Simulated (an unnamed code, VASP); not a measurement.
**Ga4Sb3As: VASP beside the unnamed code**

File INCAR:

```
SYSTEM = Ga4Sb3As
  PREC = Accurate
  ENCUT = 600
  EDIFF = 1E-7
  ISMEAR = 0
  SIGMA = 0.1
  LREAL = .FALSE.
  LASPH = .TRUE.
  NELM = 80
  ALGO = Normal
  ISIF = 3
  LWAVE = .FALSE.
  LCHARG = .FALSE.
  GGA = PE
  IBRION = 2
  NSW = 90
  EDIFFG = -0.04
```

Contents of KPOINTS:

```
regular mesh
0
G
  4 4 4
  0 0 0
```

The input POSCAR:

```
Ga4Sb3As
1.0
    5.7322454400      0.0000000000      0.0000000000
    0.0000000000      5.7322454400      0.0000000000
    0.0000000000      0.0000000000      5.7322454400
Ga Sb As
4 3 1
Direct
    0.7500000000      0.7500000000      0.7500000000
    0.7500000000      0.2500000000      0.2500000000
    0.2500000000      0.7500000000      0.2500000000
    0.2500000000      0.2500000000      0.7500000000
    0.5000000000      0.5000000000      0.0000000000
    0.5000000000      0.0000000000      0.5000000000
    0.0000000000      0.5000000000      0.5000000000
    0.0000000000      0.0000000000      0.0000000000
```

Input for the unnamed code:

```yaml
crystal:
  lattice:
    - [5.73224544, 0.0, 0.0]
    - [0.0, 5.73224544, 0.0]
    - [0.0, 0.0, 5.73224544]
  atoms:
    - { symbol: Ga, position: [0.75, 0.75, 0.75] }
    - { symbol: Ga, position: [0.75, 0.25, 0.25] }
    - { symbol: Ga, position: [0.25, 0.75, 0.25] }
    - { symbol: Ga, position: [0.25, 0.25, 0.75] }
    - { symbol: Sb, position: [0.5, 0.5, 0.0] }
    - { symbol: Sb, position: [0.5, 0.0, 0.5] }
    - { symbol: Sb, position: [0.0, 0.5, 0.5] }
    - { symbol: As, position: [0.0, 0.0, 0.0] }
basis:
  ecutwfc: 420
kpoints:
  mp_grid: { grid: [4, 4, 4] }
hamiltonian:
  xc: pbe
scf:
  occupations: { method: gaussian, width: 0.1 }
  lower_state_search: "off"
output:
  forces: true
  stress: true
  eigenvalues: true
relax:
  adjacent_minimum: "off"
  f_tol: 0.04
  max_steps: 70
  cell: { stress_tol: 0.4 }
```

Alike in both runs: task relaxation of cell and atoms; functional PBE; k mesh 4 × 4 × 4; occupations gaussian, width 0.1 eV; no spin polarisation.

```csv
,VASP,unnamed code
version,VASP 6.6.1,unnamed code
potentials or method,"VASP PAW PBE potentials, release 64 (Ga_d, Sb, As), cutoff 600 eV","scalar-relativistic, plane waves, PAW"
valence electrons in the cell,72,112
```

VASP gave:

| Item | Value |
| --- | --- |
| gap on the k mesh at the Fermi level, each at its own relaxed structure (eV) | none |
| relaxed volume (Å³/atom) | 28.47 |
| relaxed length of the cell vector where the two differ most in proportion (Å) | 6.107 |

Problem. What did the unnamed code give for the same quantities?

Solution. gap on the k mesh at the Fermi level, each at its own relaxed structure (eV): none; relaxed volume (Å³/atom): 28.36; relaxed length of the cell vector where the two differ most in proportion (Å): 6.099.

A gap of «none» marks a metal or a gap that the smearing closes. VASP's potentials hold 72 valence electrons a cell and the unnamed code's 112, so a difference there can come from the potentials and not from the codes.

Neither program's run includes spin-orbit coupling. Noted on VASP's run: the volume moved by over 15 %.

Cost of the runs:

|  | VASP | unnamed code |
| --- | --- | --- |
| wall time | not given | 34 s |
| run on | 1 core | 1 thread |
| processor | Intel Xeon 8259CL | Intel Xeon Platinum 8488C (Sapphire Rapids) |
| launch command | `mpirun -np 1 vasp_std > vasp.out` | `dft run input.yaml --threads 1 --pin off --max-ram 2560MiB --backend cpu --events-out ev --progress --plain --runs-dir out` |

Each run was timed once on a host shared with other jobs, which can slow it. The unnamed code's time covers its whole relaxation, of 5 steps. The unnamed code was a development build. These times show the scale of the cost.
